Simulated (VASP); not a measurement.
# Si16O (a cell with a defect) in VASP: single point with PBE+D3(BJ)

Aim: the single point of Si16O (a cell with a defect) with PBE+D3(BJ).

Program: VASP 6.6.1. These are calculated values, not measurements. Logs are shortened: lines on timing, memory, paths and dates and some standing lists are left out, and cuts for length are marked.

## 1. The cell of the first run

The cell holds a defect, 17 atoms: a = 7.679 Å, b = 7.679 Å, c = 7.679 Å, α = 60.00°, β = 60.00°, γ = 60.00°.

## 2. Single point, PBE+D3(BJ), collinear spin, zero start

INCAR reads:

```
ALGO = Normal
EDIFF = 1E-6
ENCUT = 520
GGA = PE
ISIF = 2
ISMEAR = -1
ISPIN = 2
IVDW = 12
LASPH = T
LCHARG = F
LORBIT = 11
LREAL = Auto
LWAVE = F
MAGMOM = 0 0 0 0 0 0 0 0 0 0 0 0 0 0 0 0 0
NBANDS = 53
NELM = 150
PREC = Accurate
SIGMA = 0.05
```

KPOINTS reads:

```
k-points
0
Gamma
  2 2 2
```

POSCAR reads:

```
Si16O
1.0
    0.0000000000      5.4300000000      5.4300000000
    5.4300000000      0.0000000000      5.4300000000
    5.4300000000      5.4300000000      0.0000000000
Si O
16 1
Direct
   -0.0015662063      0.0058794659      0.0041080110
    0.1344224678      0.1196920810      0.1288392265
   -0.0268933702      0.0262375691      0.5046898711
    0.1047100368      0.1427720994      0.6301652855
    0.0560969613      0.4921964088     -0.0295958564
    0.1294293738      0.6310575506      0.1299662063
   -0.0429918969      0.5161047882      0.5056099448
    0.0739103131      0.6583830571      0.6162119705
    0.5101555249     -0.0018704420     -0.0003932781
    0.6239500000      0.1352592081      0.1231608656
    0.4800507366      0.0227785451      0.4972074586
    0.6034395028      0.1452835175      0.6269892265
    0.5052315838      0.5100244015      0.0000367403
    0.6835909761      0.6247173112      0.0811675875
    0.5425807551      0.5077744936      0.4529588398
    0.5867162983      0.6479529466      0.6282347145
    0.3072869245      0.6248375691      0.4190440147
```

Potentials or basis: VASP PAW PBE potentials, release 64 (Si, O).

On the command line:

```sh
$ cat potpaw_PBE.64/Si/POTCAR potpaw_PBE.64/O/POTCAR > POTCAR
$ mpirun -np 1 vasp_std > vasp.out
```

OUTCAR:

```text
EDIFF = 1E-6
   ENCUT = 520
   GGA = PE
   ISIF = 2
   ISMEAR = -1
   ISPIN = 2
   IVDW = 12
   LASPH = T
   LORBIT = 11
   LREAL = Auto
   NELM = 150
   PREC = Accurate
 IVDW          = 12

 ion  position               nearest neighbor table
   1  0.998  0.006  0.004-   4 2.35  10 2.35   2 2.35   6 2.35
   2  0.134  0.120  0.129-   1 2.35   9 2.36   5 2.36   3 2.37
   3  0.973  0.026  0.505-   8 2.32  12 2.32   4 2.34   2 2.37
   4  0.105  0.143  0.630-   3 2.34   7 2.35   1 2.35  11 2.35
   5  0.056  0.492  0.970-   8 2.32  14 2.34   6 2.36   2 2.36
   6  0.129  0.631  0.130-   1 2.35   5 2.36  13 2.36   7 2.38
   7  0.957  0.516  0.506-   8 2.32  16 2.32   4 2.35   6 2.38
   8  0.074  0.658  0.616-  17 1.67   3 2.32   5 2.32   7 2.32  15 2.94
   9  0.510  0.998  1.000-  12 2.35  10 2.35   2 2.36  14 2.37
  10  0.624  0.135  0.123-   1 2.35  11 2.35   9 2.35  13 2.35
  11  0.480  0.023  0.497-  10 2.35  16 2.35   4 2.35  12 2.36
  12  0.603  0.145  0.627-  15 2.31   3 2.32   9 2.35  11 2.36
  13  0.505  0.510  0.000-  16 2.35  10 2.35   6 2.36  14 2.38
  14  0.684  0.625  0.081-  15 2.33   5 2.34   9 2.37  13 2.38
  15  0.543  0.508  0.453-  17 1.66  16 2.31  12 2.31  14 2.33   8 2.94
  16  0.587  0.648  0.628-  15 2.31   7 2.32  13 2.35  11 2.35
  17  0.307  0.625  0.419-  15 1.66   8 1.67

  LATTYP: Found a face centered cubic cell.
 ALAT       =    10.8600000000

  Lattice vectors:

 A1 = (   0.0000000000,   5.4300000000,   5.4300000000)
 A2 = (   5.4300000000,   0.0000000000,   5.4300000000)
 A3 = (   5.4300000000,   5.4300000000,   0.0000000000)

Analysis of symmetry for initial positions (statically):
=====================================================================
 Subroutine PRICEL returns:
 Original cell was already a primitive cell.

 Routine SETGRP: Setting up the symmetry group for a
 face centered cubic supercell.

 Subroutine GETGRP returns: Found  1 space group operations
 (whereof  1 operations were pure point group operations)
 out of a pool of 48 trial point group operations.

The static configuration has the point symmetry C_1 .

Analysis of symmetry for dynamics (positions and initial velocities):
=====================================================================
 Subroutine PRICEL returns:
 Original cell was already a primitive cell.

 Routine SETGRP: Setting up the symmetry group for a
 face centered cubic supercell.

 Subroutine GETGRP returns: Found  1 space group operations
 (whereof  1 operations were pure point group operations)
 out of a pool of 48 trial point group operations.

The dynamic configuration has the point symmetry C_1 .

Analysis of structural, dynamic, and magnetic symmetry:
=====================================================================
 Subroutine PRICEL returns:
 Original cell was already a primitive cell.

 Routine SETGRP: Setting up the symmetry group for a
 face centered cubic supercell.

 Subroutine GETGRP returns: Found  1 space group operations
 (whereof  1 operations were pure point group operations)
 out of a pool of 48 trial point group operations.

The overall configuration has the point symmetry C_1 .

 Subroutine INISYM returns: Found  1 space group operations
 (whereof  1 operations are pure point group operations),
 and found     1 'primitive' translations

----------------------------------------------------------------------------------------

                                     Primitive cell

  volume of cell :     320.2060

  direct lattice vectors                    reciprocal lattice vectors
     0.000000000  5.430000000  5.430000000    -0.092081031  0.092081031  0.092081031
     5.430000000  0.000000000  5.430000000     0.092081031 -0.092081031  0.092081031
     5.430000000  5.430000000  0.000000000     0.092081031  0.092081031 -0.092081031

  length of vectors
     7.679179644  7.679179644  7.679179644     0.159489025  0.159489025  0.159489025

  position of ions in fractional coordinates (direct lattice)
     0.998433794  0.005879466  0.004108011
     0.134422468  0.119692081  0.128839226
[... 73 lines left out ...]
   number of dos      NEDOS =    301   number of ions     NIONS =     17
   total plane-waves  NPLWV = 216000
   dimension x,y,z NGX =    60 NGY =   60 NGZ =   60
   dimension x,y,z NGXF=   120 NGYF=  120 NGZF=  120
   ions per type =              16   1
   NGX,Y,Z   is equivalent  to a cutoff of  12.99, 12.99, 12.99 a.u.
   NGXF,Y,Z  is equivalent  to a cutoff of  25.98, 25.98, 25.98 a.u.
 SYSTEM =  unknown system
   PREC   = accura    normal or accurate (medium, high low for compatibility)
   ISTART =      0    job   : 0-new  1-cont  2-samecut
   ICHARG =      2    charge: 1-file 2-atom 10-const
   ISPIN  =      2    spin polarized calculation?
   LNONCOLLINEAR =      F non collinear calculations
   LSORBIT =      F    spin-orbit coupling
   LASPH  =      T    aspherical Exc in radial PAW
   ENCUT  =  520.0 eV  38.22 Ry    6.18 a.u.  14.28 14.28 14.28*2*pi/ulx,y,z
   NELM   =    150;   NELMIN=  2; NELMDL= -5     # of ELM steps
   EDIFF  = 0.1E-05   stopping-criterion for ELM
   LREAL  =      T    real-space projection
   EDIFFG = 0.1E-04   stopping-criterion for IOM
   NSW    =      0    number of steps for IOM
   IBRION =     -1    ionic relax: 0-MD 1-quasi-New 2-CG
   NFREE  =      0    steps in history (QN), initial steepest desc. (CG)
   ISIF   =      2    stress and relaxation
   ISYM   =      2    0-nonsym 1-usesym 2-fastsym
   POTIM  = 0.5000    time-step for ionic-motion
   TEBEG  =    0.0;   TEEND  =   0.0 temperature during run
   PSTRESS=    0.0 pullay stress
   NELECT =      70.0000    total number of electrons
   NUPDOWN=      -1.0000    fix difference up-down
   EMIN   =  10.00;   EMAX   =-10.00  energy-range for DOS
   EFERMI =   0.00;   METHOD = LEGACY
   ISMEAR =    -1;   SIGMA  =   0.05  broadening in eV -4-tet -1-fermi 0-gaus
   EFERMI_NEDOS =   21; number of points for ismear=-14 and -15
   IALGO  =     38    algorithm
   IMIX   =      4    mixing-type and parameters
     AMIX     =   0.40;   BMIX     =  1.00
     AMIX_MAG =   1.60;   BMIX_MAG =  1.00
  volume/ion in A,a.u.               =      18.84       127.11
  Fermi-wavevector in a.u.,A,eV,Ry     =   0.986199  1.863645 13.232857  0.972588
  Thomas-Fermi vector in A             =   2.117562
   LORBIT       =     11    0 simple, 1 ext, 2 COOP (PROOUT), +10 PAW based schemes
   GGA     = PE    functional components
   LHFCALC =     F    Hartree Fock is set to
   AEXX    =    0.0000 exact exchange contribution
   IVDW    =    12    specifies the selected vdW correction
   LEPSILON=     F    determine dielectric tensor
   LRPA    =     F    only Hartree local field effects (RPA)
 spin polarized calculation
  energy-cutoff  :      520.00
  volume of cell :      320.21
 maximum number of plane-waves:      8646
 NGX is ok and might be reduce to    60

 number of electron      69.9999998 magnetization       0.0000000

 number of electron      69.9999998 magnetization      -0.0000000

 Free energy of the ion-electron system (eV)
  ---------------------------------------------------
  ext. energy  EPLUGINS =         0.00000000
  ---------------------------------------------------
  free energy    TOTEN  =       -92.68690215 eV

  energy without entropy =      -92.68552141  energy(sigma->0) =      -92.68621178

 E-fermi :   6.1396     XC(G=0):  -9.5322

 val. band max:        5.8814770013   @ k =   0.0000   0.0000   0.0000
 cond. band min:       6.3753996449   @ k =   0.0000   0.0000   0.0000
 fundamental gap:      0.4939226436
 Fermi energy:         6.1396089083

 spin component 1

 k-point     1 :       0.0000    0.0000    0.0000
  band No.  band energies     occupation
      1     -14.4409      1.00000
      2      -5.8099      1.00000
      3      -4.3792      1.00000
      4      -3.6890      1.00000
      5      -3.6633      1.00000
      6      -3.3254      1.00000
[... 389 lines left out ...]
     46      10.1316      0.00000
     47      10.4931      0.00000
 Fermi energy:         6.1396089083

 spin component 2

 k-point     1 :       0.0000    0.0000    0.0000
  band No.  band energies     occupation
      1     -14.4409      1.00000
      2      -5.8099      1.00000
      3      -4.3792      1.00000
      4      -3.6890      1.00000
      5      -3.6633      1.00000
      6      -3.3254      1.00000
[... 389 lines left out ...]
     46      10.1316      0.00000
     47      10.4931      0.00000
 [bands above 47 left out]

------------------------ aborting loop because EDIFF is reached ----------------------------------------

 Edisp (eV)   -5.21744

 E8    (eV) :    -2.1449

  FORCE on cell =-STRESS in cart. coord.  units (eV):
  Direction    XX          YY          ZZ          XY          YZ          ZX
  --------------------------------------------------------------------------------------
  -------------------------------------------------------------------------------------
  Total       3.48093     3.06582     3.72552    -3.00918     2.83470    -1.77207
  in kB      17.41714    15.34010    18.64096   -15.05666    14.18367    -8.86669
  external pressure =       17.13 kB  Pullay stress =        0.00 kB

 VOLUME and BASIS-vectors are now :
 -----------------------------------------------------------------------------
  energy-cutoff  :      520.00
  volume of cell :      320.21
      direct lattice vectors                 reciprocal lattice vectors
     0.000000000  5.430000000  5.430000000    -0.092081031  0.092081031  0.092081031
     5.430000000  0.000000000  5.430000000     0.092081031 -0.092081031  0.092081031
     5.430000000  5.430000000  0.000000000     0.092081031  0.092081031 -0.092081031

 POSITION                                       TOTAL-FORCE (eV/Angst)
 -----------------------------------------------------------------------------------
      0.05423      5.44380      5.45342         0.000198     -0.002475      0.002222
      1.34952      1.42951      1.37984        -0.002236     -0.002836      0.000601
      2.88294      8.02443      5.42644        -0.008160      0.006448      0.001195
      4.19705      3.99037      1.34383        -0.000671      0.002049      0.003572
      7.94192      5.57390      2.97723         0.005699     -0.009554     -0.002989
      4.13236      1.40852      4.12944         0.002108     -0.001977      0.002828
[... 9 lines left out ...]
      6.92970      6.59718      6.70425        -0.003167     -0.002308      0.001928
      5.66828      3.94398      5.06144        -0.008541      0.001441     -0.017897
 -----------------------------------------------------------------------------------
    total drift:                               -0.002108     -0.004657      0.000037

  FREE ENERGIE OF THE ION-ELECTRON SYSTEM (eV)
  ---------------------------------------------------
  free  energy   TOTEN  =       -97.9043459254 eV

  energy  without entropy=      -97.9029651936  energy(sigma->0) =      -97.90365556

 total charge

# of ion       s       p       d       tot
------------------------------------------
    1        0.738   0.961   0.000   1.699
    2        0.742   0.942   0.000   1.684
    3        0.746   0.972   0.000   1.718
    4        0.738   0.958   0.000   1.696
    5        0.746   0.963   0.000   1.709
    6        0.744   0.937   0.000   1.681
[... 9 lines left out ...]
   16        0.744   0.976   0.000   1.720
   17        1.576   3.598   0.000   5.174
--------------------------------------------------
tot         13.461  18.890   0.000  32.351

 magnetization (x)

# of ion       s       p       d       tot
------------------------------------------
    1       -0.000  -0.000   0.000  -0.000
    2        0.000   0.000   0.000   0.000
    3        0.000   0.000   0.000   0.000
    4        0.000   0.000   0.000   0.000
    5        0.000  -0.000   0.000   0.000
    6        0.000   0.000   0.000   0.000
[... 9 lines left out ...]
   16        0.000  -0.000   0.000  -0.000
   17       -0.000  -0.000   0.000  -0.000
--------------------------------------------------
tot          0.000  -0.000   0.000  -0.000
```

It took 4.5 min on 1 thread of Intel Xeon 6975P-C (Granite Rapids), shared host; peak memory 0.71 GiB.

What came out:

| Item | Value |
| --- | --- |
| Free energy | -97.9043 eV |
| Pressure | 1.7 GPa |
| Largest force | 0.070 eV/Å |
| Band gap on the k mesh | 0.49 eV |
| Net moment | 0.00 μB per cell |
| Valence electrons inside the program's atomic spheres | Si 1.70, 1.68, 1.72, 1.71, 1.69 (each value once); O 5.17 |
| Dispersion energy per atom | -0.307 eV |

Forces in eV/Å, atoms in the order of the input:
```
Si   0.000 -0.002  0.002
Si  -0.002 -0.003  0.001
Si  -0.008  0.006  0.001
Si  -0.001  0.002  0.004
Si   0.006 -0.010 -0.003
Si   0.002 -0.002  0.003
Si   0.009  0.002  0.006
Si   0.036 -0.038 -0.047
Si   0.000  0.000  0.004
Si   0.001  0.000  0.002
Si   0.002 -0.001  0.004
Si  -0.007  0.007  0.012
Si   0.002  0.000 -0.002
Si   0.014  0.000 -0.009
Si  -0.041  0.039  0.040
Si  -0.003 -0.002  0.002
O   -0.009  0.001 -0.018
```

Stress tensor (GPa, compression positive):
```
 1.74 -1.51 -0.89
-1.51  1.53  1.42
-0.89  1.42  1.86
```

Caveat: the k points lie up to 0.50 Å⁻¹ apart.
